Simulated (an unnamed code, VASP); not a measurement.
# ZnCu2SnS4: VASP beside the unnamed code

Contents of INCAR:

```
SYSTEM = ZnCu2SnS4
PREC     = Accurate       ! precision mode
ENCUT    = 520            ! plane-wave cutoff, eV
EDIFF    = 1E-6           ! SCF threshold, eV
ISMEAR   = 0              ! smearing method
SIGMA    = 0.01           ! smearing width, eV
LREAL    = .False.        ! projectors in reciprocal space
LASPH    = .True.         ! aspherical terms in the spheres
NELM     = 80             ! most SCF steps
ALGO     = Normal         ! electronic algorithm
ISIF     = 2              ! what is computed and relaxed
LWAVE    = .False.        ! write WAVECAR
LCHARG   = .False.        ! write CHGCAR
GGA      = CA             ! functional
NBANDS   = 46             ! bands
```

The input KPOINTS:

```
regular mesh
0
Gamma
  6 6 6
  0 0 0
```

The input POSCAR:

```
ZnCu2SnS4
1.0
   -2.7171000000      2.7171000000      5.4248000000
    2.7171000000     -2.7171000000      5.4248000000
    2.7171000000      2.7171000000     -5.4248000000
Sn Zn Cu S
1 1 2 4
Direct
    0.5000000000      0.5000000000      0.0000000000
    0.2500000000      0.7500000000      0.5000000000
    0.7500000000      0.2500000000      0.5000000000
    0.0000000000      0.0000000000      0.0000000000
    0.6279900000      0.6283900000      0.5128000000
    0.8848100000      0.3720100000      0.0004000000
    0.1155900000      0.1151900000      0.4872000000
    0.3716100000      0.8844100000      0.9996000000
```

File input.yaml:

```yaml
crystal:
  lattice:
    - [-2.7171, 2.7171, 5.4248]
    - [2.7171, -2.7171, 5.4248]
    - [2.7171, 2.7171, -5.4248]
  atoms:
    - { symbol: Sn, position: [0.5, 0.5, 0.0] }
    - { symbol: Zn, position: [0.25, 0.75, 0.5] }
    - { symbol: Cu, position: [0.75, 0.25, 0.5] }
    - { symbol: Cu, position: [0.0, 0.0, 0.0] }
    - { symbol: S, position: [0.62799, 0.62839, 0.5128] }
    - { symbol: S, position: [0.88481, 0.37201, 0.0004] }
    - { symbol: S, position: [0.11559, 0.11519, 0.4872] }
    - { symbol: S, position: [0.37161, 0.88441, 0.9996] }
kpoints:
  mp_grid: { grid: [6, 6, 6] }
  band_path:
    path:
      - [0.0, 0.0, 0.0]
      - [0.0, 0.0, 0.5]
      - [0.25, 0.25, 0.25]
      - [0.0, 0.5, 0.0]
      - [0.5, 0.5, -0.5]
      - [0.3127167855, 0.6872832145, -0.3127167855]
      - [-0.3127167855, 0.3127167855, 0.3127167855]
      - [-0.125433571, 0.125433571, 0.5]
      - [0.5, 0.5, -0.125433571]
    npoints: 1
hamiltonian:
  xc: lda
scf:
  occupations: { method: fixed }
  n_extra_bands: 6
output:
  forces: true
  stress: true
  eigenvalues: true
  write_density: true
  write_potential: true
  elf: true
  volumetric_format: npy
```

Alike in both runs: functional LDA; k mesh 6 × 6 × 6; no spin polarisation.

|  | VASP | unnamed code |
| --- | --- | --- |
| version | VASP 6.6.1 | unnamed code |
| potentials or method | VASP PAW LDA potentials, release 64 (Sn_d, Zn, Cu, S) | unnamed-code PAW |
| plane-wave cutoff (eV) | 520 | 420 |
| occupations | gaussian, width 0.01 eV | fixed |
| valence electrons in the cell | 72 | 88 |
| task | single point | band structure |

|  | VASP | unnamed code | unnamed code less VASP |
| --- | --- | --- | --- |
| gap on the k mesh at the Fermi level (eV) | 0.23 | 0.18 | -0.046 |
| least direct gap on the mesh (eV) | 0.23 | 0.18 | -0.046 |
| pressure (GPa) | -4.0 | -4.1 | -0.10 |
| traceless stress, the component that is largest in VASP (GPa) | -0.06 | -0.06 | +0.003 |
| rms of the force components (eV/Å) | 0.263 | 0.279 | +0.0158 |

LDA's correlation is that of Perdew and Zunger in VASP and of Perdew and Wang (1992) in the unnamed code. Atom by atom the forces differ by 0.017 eV/Å (rms over components). VASP's potentials hold 72 valence electrons a cell and the unnamed code's 88, so a difference there can come from the potentials and not from the codes.

Time and hardware:

|  | VASP | unnamed code |
| --- | --- | --- |
| wall time | not given | 16 s |
| run on | 1 core | 2 threads |
| processor | Intel Xeon Platinum 8259CL (Skylake/Cascade Lake) | AMD EPYC 7R13 (Zen 3) |
| launch command | `mpirun -np 1 vasp_std > vasp.out` | `dft run input.yaml --threads 2 --pin off --max-ram 29491MiB --backend cpu --events-out ev --progress --plain --runs-dir out` |

Each run was timed once on a host shared with other jobs, which can slow it. A time includes anything else that the run computed. The unnamed code was a development build.
